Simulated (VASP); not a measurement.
# NaTmI4 (P6/mmm) in VASP: further runs, part 2 of 2

VASP 6.6.1. Earlier steps stand in the parts before.

### Step 4. Single point, PBE

This run uses another cell than the first one, of 47.04 Å³/atom.

INCAR

```
SYSTEM = NaTmI4
  PREC = Accurate
  ENCUT = 500
  EDIFF = 1E-6
  ISMEAR = 0
  SIGMA = 0.1
  LREAL = .FALSE.
  LASPH = .TRUE.
  NELM = 200
  ALGO = Normal
  ISIF = 2
  LWAVE = .FALSE.
  LCHARG = .FALSE.
  GGA = PE
  NBANDS = 31
  GGA_COMPAT = .FALSE.
  LMAXMIX = 6
```

KPOINTS

```
regular mesh
0
G
  6 6 4
  0 0 0
```

POSCAR

```
NaTmI4
1.0
    5.8191128075      0.0000000000      0.0000000000
   -2.9095564037      5.0394995187      0.0000000000
    0.0000000000      0.0000000000      9.6243675011
Na Tm I
1 1 4
Direct
    0.0000000000      0.0000000000      0.5000000000
    0.0000000000      0.0000000000      0.0000000000
    0.3333333333      0.6666666667      0.0000000000
    0.6666666667      0.3333333333      0.0000000000
    0.3333333333      0.6666666667      0.5000000000
    0.6666666667      0.3333333333      0.5000000000
```

Run with:

```sh
$ cat potpaw_PBE.64/Na_pv/POTCAR potpaw_PBE.64/Tm_3/POTCAR potpaw_PBE.64/I/POTCAR > POTCAR
$ mpirun -np 1 vasp_std > vasp.out
```

It took 3.4 min on 1 thread of Intel Xeon Platinum 8488C (Sapphire Rapids), shared host; peak memory 0.44 GiB.

Results (log left out):

```
Free energy            : -14.4103 eV
Pressure               : 0.1 GPa
Band gap on the k mesh : zero (bands 22 and 23 overlap by 0.64 eV)
```

Levels at points of the mesh, in eV from the Fermi level:
| k point | band 19 | band 20 | band 21 | band 22 | band 23 | band 24 | band 25 | band 26 |
| --- | --- | --- | --- | --- | --- | --- | --- | --- |
| (0.00, 0.00, 0.00) | -2.32 | -1.11 | -1.11 | -0.94 | -0.59 | 0.73 | 0.73 | 0.93 |
| (0.50, 0.00, 0.00) | -2.12 | -1.59 | -0.99 | -0.06 | 0.06 | 0.55 | 0.74 | 1.42 |
| (0.00, 0.00, 0.50) | -2.28 | -1.11 | -1.11 | -1.01 | -0.41 | 0.74 | 0.74 | 0.98 |
| (0.50, 0.00, 0.50) | -2.25 | -1.71 | -0.99 | -0.06 | 0.05 | 0.56 | 0.74 | 1.42 |

Caveat: spin-orbit coupling is left out, which moves the levels of the heavy elements; the 4f electrons are frozen in the core, so they carry no moment and show no levels; the run has no spin polarisation.

### Step 5. Single point, revPBE

This run uses another cell than the first one, of 47.04 Å³/atom.

INCAR

```
SYSTEM = NaTmI4
ALGO     = Normal         ! electronic algorithm
EDIFF    = 1E-6           ! SCF threshold, eV
ENCUT    = 500            ! plane-wave cutoff, eV
GGA      = RE             ! functional
GGA_COMPAT= .FALSE.      
ISIF     = 2              ! what is computed and relaxed
ISMEAR   = 0              ! smearing method
LASPH    = .TRUE.         ! aspherical terms in the spheres
LCHARG   = .FALSE.        ! write CHGCAR
LMAXMIX  = 6              ! l up to which the mixer works
LREAL    = .FALSE.        ! projectors in reciprocal space
LWAVE    = .FALSE.        ! write WAVECAR
NBANDS   = 31             ! bands
NELM     = 200            ! most SCF steps
PREC     = Accurate       ! precision mode
SIGMA    = 0.1            ! smearing width, eV
```

KPOINTS

```
k-points
0
G
  6 6 4
  0 0 0
```

POSCAR is that of step 4.

Run with:

```sh
$ cat potpaw_PBE.64/Na_pv/POTCAR potpaw_PBE.64/Tm_3/POTCAR potpaw_PBE.64/I/POTCAR > POTCAR
$ mpirun -np 1 vasp_std > vasp.out
```

It took 4 min on 1 thread of Intel Xeon Platinum 8488C (Sapphire Rapids), shared host; peak memory 0.44 GiB.

It converged, with:

* Free energy: -13.1418 eV
* Pressure: 0.8 GPa
* Band gap on the k mesh: zero (bands 22 and 23 overlap by 0.59 eV)

Stress tensor (GPa, compression positive):
```
0.94 0.00 0.00
0.00 0.94 0.00
0.00 0.00 0.48
```

Levels at points of the mesh, in eV from the Fermi level:
| k point | band 20 | band 21 | band 22 | band 23 | band 24 | band 25 |
| --- | --- | --- | --- | --- | --- | --- |
| (0.00, 0.00, 0.00) | -1.10 | -1.10 | -0.97 | -0.54 | 0.75 | 0.75 |
| (0.50, 0.00, 0.00) | -1.61 | -0.99 | -0.06 | 0.06 | 0.57 | 0.74 |
| (0.00, 0.00, 0.50) | -1.11 | -1.11 | -1.03 | -0.38 | 0.76 | 0.76 |
| (0.50, 0.00, 0.50) | -1.72 | -0.99 | -0.06 | 0.05 | 0.59 | 0.74 |

Caveat: the PAW data sets were made with another functional, which shifts forces and pressure a little; spin-orbit coupling is left out, which moves the levels of the heavy elements; the 4f electrons are frozen in the core, so they carry no moment and show no levels; the run has no spin polarisation. Spin polarisation is off, so any magnetic state and its effect on volume and gap are missing.

### Step 6. Relaxation of cell and atoms, PBE

INCAR

```
PREC = Accurate ; ENCUT = 500
EDIFF = 1E-7 ; ISMEAR = 0
SIGMA = 0.1 ; LREAL = False
LASPH = True ; NELM = 200
ALGO = Normal ; ISIF = 3
LWAVE = False ; LCHARG = False
GGA = PE ; IBRION = 2
NSW = 90 ; EDIFFG = -0.04
GGA_COMPAT = False ; NELMIN = 4
LMAXMIX = 6
```

KPOINTS

```
regular mesh
0
Gamma
  3 3 4
```

POSCAR

```
NaTmI4
1.0
    6.2066901600      0.0000000000      0.0000000000
   -3.1033450800      5.3751513500      0.0000000000
    0.0000000000      0.0000000000      7.3761553400
Na Tm I
1 1 4
Direct
    0.0000000000      0.0000000000      0.5000000000
    0.0000000000      0.0000000000      0.0000000000
    0.3333333300      0.6666666700      0.0000000000
    0.6666666700      0.3333333300      0.0000000000
    0.3333333300      0.6666666700      0.5000000000
    0.6666666700      0.3333333300      0.5000000000
```

Potentials or basis: VASP PAW PBE potentials, release 64 (Na_pv, Tm_3, I), 4f in core.

Run with:

```sh
$ cat potpaw_PBE.64/Na_pv/POTCAR potpaw_PBE.64/Tm_3/POTCAR potpaw_PBE.64/I/POTCAR > POTCAR
$ mpirun -np 1 vasp_std > vasp.out
```

Run time: 11 min. Hardware: 1 thread of Intel Xeon Platinum 8488C (Sapphire Rapids), shared host; peak memory 0.4 GiB.

It converged, with:

```yaml
Free_energy: -14.3852 eV
Relaxed_volume: 45.86 Å³/atom
Relaxed_cell: a = 5.845 Å, b = 5.845 Å, c = 9.300 Å, α = 90.00°, β = 90.00°, γ = 120.00°
Space_group_after_relaxing_to_0.1_Å: P6/mmm (No. 191)
Energy_gained_by_relaxing: 184.9 meV/atom
Ionic_steps: 9
Pressure_after_relaxing: -0.1 GPa
Band_gap_on_the_k_mesh: zero (bands 22 and 23 overlap by 0.53 eV)
```

Stress tensor (GPa, compression positive):
```
-0.14  0.00  0.00
 0.00 -0.14  0.00
 0.00  0.00  0.03
```

Step by step:
```csv
step,energy change (eV),largest force (eV/Å),pressure (GPa),volume (Å³)
1,0.0000,0.0000,-1.46,246.08
2,-0.7192,0.0000,0.21,232.25
3,-0.8375,0.0000,2.10,223.58
4,-0.8423,0.0000,1.80,224.76
5,-0.9942,0.0000,1.06,237.41
6,-1.0802,0.0000,0.45,253.06
7,-1.1057,0.0000,-0.25,285.33
8,-1.1090,0.0000,-0.15,279.07
9,-1.1097,0.0000,-0.08,275.15
```

Final structure:
```cif
data_structure
_symmetry_space_group_name_H-M 'P 1'
_symmetry_Int_Tables_number 1
_cell_length_a 5.8448
_cell_length_b 5.8448
_cell_length_c 9.3002
_cell_angle_alpha 90.000
_cell_angle_beta 90.000
_cell_angle_gamma 120.000
_cell_volume 275.15
loop_
_atom_site_label
_atom_site_type_symbol
_atom_site_fract_x
_atom_site_fract_y
_atom_site_fract_z
_atom_site_occupancy
Na1 Na 0.00000 0.00000 0.50000 1
Tm1 Tm 0.00000 0.00000 0.00000 1
I1 I 0.33333 0.66667 0.00000 1
I2 I 0.66667 0.33333 0.00000 1
I3 I 0.33333 0.66667 0.50000 1
I4 I 0.66667 0.33333 0.50000 1
```

Levels at points of the mesh, in eV from the Fermi level:
```
           k point  band 20  band 21  band 22  band 23  band 24  band 25
(0.00, 0.00, 0.00)    -0.82    -0.82    -0.65    -0.59     0.71     0.71
(0.00, 0.00, 0.50)    -0.84    -0.84    -0.76    -0.38     0.73     0.73
```

Caveat: the k points lie up to 0.41 Å⁻¹ apart in the final cell, too coarse for converged energies and pressures of a metal; a cell axis changed by over 15 % at a fixed basis, so the end point is rough; spin-orbit coupling is left out, which moves the levels of the heavy elements; the 4f electrons are frozen in the core, so they carry no moment and show no levels; the run has no spin polarisation. Spin polarisation is off, so any magnetic state and its effect on volume and gap are missing.

### Step 7. Relaxation of cell and atoms, PBE

This run uses another cell than the first one, of 45.41 Å³/atom.

INCAR

```
PREC = Accurate ; ENCUT = 500
EDIFF = 1E-7 ; ISMEAR = 0
SIGMA = 0.1 ; LREAL = F
LASPH = T ; NELM = 200
ALGO = Normal ; ISIF = 3
LWAVE = F ; LCHARG = F
GGA = PE ; IBRION = 2
NSW = 100 ; EDIFFG = -0.01
GGA_COMPAT = F ; NELMIN = 4
LMAXMIX = 6
```

KPOINTS

```
regular mesh
0
Gamma
  6 6 4
```

POSCAR

```
NaTmI4
1.0
    5.8312178962      0.0000000000      0.0000000000
   -2.9156089481      5.0499828331      0.0000000000
    0.0000000000      0.0000000000      9.2526921556
Na Tm I
1 1 4
Direct
    0.0000000000      0.0000000000      0.5000000000
    0.0000000000      0.0000000000      0.0000000000
    0.3333333333      0.6666666667      0.0000000000
    0.6666666667      0.3333333333      0.0000000000
    0.3333333333      0.6666666667      0.5000000000
    0.6666666667      0.3333333333      0.5000000000
```

Run with:

```sh
$ cat potpaw_PBE.64/Na_pv/POTCAR potpaw_PBE.64/Tm_3/POTCAR potpaw_PBE.64/I/POTCAR > POTCAR
$ mpirun -np 1 vasp_std > vasp.out
```

Wall time 14 min (1 thread of Intel Xeon Platinum 8488C (Sapphire Rapids), shared host); peak memory 0.49 GiB.

Results (log left out):

| Item | Value |
| --- | --- |
| Free energy | -14.4105 eV |
| Relaxed volume | 47.61 Å³/atom |
| Relaxed cell | a = 5.827 Å, b = 5.827 Å, c = 9.715 Å, α = 90.00°, β = 90.00°, γ = 120.00° |
| Space group after relaxing (to 0.1 Å) | P6/mmm (No. 191) |
| Energy gained by relaxing | 1.5 meV/atom |
| Ionic steps | 6 |
| Pressure after relaxing | 0.0 GPa |
| Band gap on the k mesh | zero (bands 22 and 23 overlap by 0.64 eV) |

Step by step:
| step | energy change (eV) | largest force (eV/Å) | pressure (GPa) | volume (Å³) |
| --- | --- | --- | --- | --- |
| 1 | 0.0000 | 0.0000 | -0.03 | 272.47 |
| 2 | -0.0015 | 0.0000 | 0.08 | 272.08 |
| 3 | -0.0017 | 0.0000 | 0.14 | 271.86 |
| 4 | -0.0031 | 0.0000 | 0.12 | 273.24 |
| 5 | -0.0063 | 0.0000 | 0.07 | 277.38 |
| 6 | -0.0091 | 0.0000 | -0.01 | 285.69 |

Final structure:
```
Na Tm I
1.0
     5.82705    0.00000    0.00000
    -2.91353    5.04638    0.00000
     0.00000    0.00000    9.71548
Na Tm I
1 1 4
Direct
  0.00000 0.00000 0.50000
  0.00000 0.00000 0.00000
  0.33333 0.66667 0.00000
  0.66667 0.33333 0.00000
  0.33333 0.66667 0.50000
  0.66667 0.33333 0.50000
```

Levels at points of the mesh, in eV from the Fermi level:
```
           k point  band 19  band 20  band 21  band 22  band 23  band 24  band 25  band 26
(0.00, 0.00, 0.00)    -2.31    -1.10    -1.10    -0.94    -0.59     0.72     0.72     0.92
(0.50, 0.00, 0.00)    -2.12    -1.59    -0.99    -0.05     0.06     0.55     0.73     1.41
(0.00, 0.00, 0.50)    -2.28    -1.10    -1.10    -1.00    -0.43     0.74     0.74     0.97
(0.50, 0.00, 0.50)    -2.23    -1.70    -0.98    -0.05     0.05     0.56     0.73     1.41
```

Caveat: spin-orbit coupling is left out, which moves the levels of the heavy elements; the 4f electrons are frozen in the core, so they carry no moment and show no levels; the run has no spin polarisation.

### Step 8. Summary

| task | level | cell | k mesh | gap on the mesh (eV) | pressure (GPa) | relaxed volume (Å³/atom) |
| --- | --- | --- | --- | --- | --- | --- |
| single point | PBE | a = 6.207, b = 6.207, c = 7.376 Å, angles 90.0, 90.0, 120.0°, 6 atoms | 3 × 3 × 4 | none | -1.5 | - |
| single point | PBE | a = 5.831, b = 5.831, c = 9.253 Å, angles 90.0, 90.0, 120.0°, 6 atoms | 3 × 3 × 4 | none | 0.1 | - |
| single point | PBE | a = 5.819, b = 5.819, c = 9.624 Å, angles 90.0, 90.0, 120.0°, 6 atoms | 6 × 6 × 4 | none | 0.1 | - |
| single point | revPBE | a = 5.819, b = 5.819, c = 9.624 Å, angles 90.0, 90.0, 120.0°, 6 atoms | 6 × 6 × 4 | none | 0.8 | - |
| relaxation of cell and atoms | PBE | relaxed from a = 6.207, b = 6.207, c = 7.376 Å, angles 90.0, 90.0, 120.0°, 6 atoms | 3 × 3 × 4 | none | -0.1 | 45.86 |
| relaxation of cell and atoms | PBE | relaxed from a = 5.831, b = 5.831, c = 9.253 Å, angles 90.0, 90.0, 120.0°, 6 atoms | 6 × 6 × 4 | none | 0.0 | 47.61 |

Alike in all rows: potentials or basis VASP PAW PBE potentials, release 64 (Na_pv, Tm_3, I), 4f in core; no spin polarisation; cutoff (eV) 500; smearing gaussian 0.1 eV.

Caveats: some runs use coarse meshes; spin-orbit coupling is left out, which moves the levels of the heavy elements; the 4f electrons are frozen in the core, so they carry no moment and show no levels; the run has no spin polarisation; the PAW data sets were made with another functional, which shifts forces and pressure a little (at least some runs); a cell axis changed by over 15 % at a fixed basis, so the end point is rough (at least some runs).

Total energies depend on the potentials used, so only differences within one code and one set of settings carry meaning.
